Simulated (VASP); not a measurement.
Input of a VASP 6.6.1 run:

INCAR

```
PREC = Accurate
ENCUT = 500
EDIFF = 1E-8
ISMEAR = 0
SIGMA = 0.01
LREAL = False
LASPH = True
NELM = 120
ALGO = Normal
ISIF = 2
LWAVE = False
LCHARG = True
GGA = PE
IVDW = 12
NBANDS = 17
IBRION = 6
NFREE = 2
POTIM = 0.015
NSW = 1
GGA_COMPAT = False
```

Contents of KPOINTS:

```
regular mesh
0
Gamma
  6 6 6
```

File POSCAR:

```
SnTe
1.0
    0.0000000000      3.1508500000      3.1508500000
    3.1508500000      0.0000000000      3.1508500000
    3.1508500000      3.1508500000      0.0000000000
Sn Te
1 1
Direct
    0.0000000000      0.0000000000      0.0000000000
    0.5000000000      0.5000000000      0.5000000000
```

Potentials or basis: VASP PAW PBE potentials, release 64 (Sn_d, Te).

Launch:

```sh
$ cat potpaw_PBE.64/Sn_d/POTCAR potpaw_PBE.64/Te/POTCAR > POTCAR
$ mpirun -np 1 vasp_std > vasp.out
```

**Question.** What does it give for the highest phonon frequency at Γ, LO-TO splitting left out?

**Answer.** 0 cm⁻¹.

**Question.** What does it give for the most unstable mode?

**Answer.** 59i cm⁻¹.

**Question.** Estimate the dispersion energy per atom.

**Answer.** -0.401 eV.

Phonon frequencies in cm⁻¹ (negative: imaginary):
```csv
q point,frequencies
"(0.000, 0.000, 0.000)",-59 -59 -59 0 0 0
```

Caveat: some modes are imaginary.

Time and hardware: the PBE+D3(BJ) phonon run behind this took 2.2 min (wall time) on one MPI rank of Intel Xeon 8481C. The host was shared, so the time is rough.
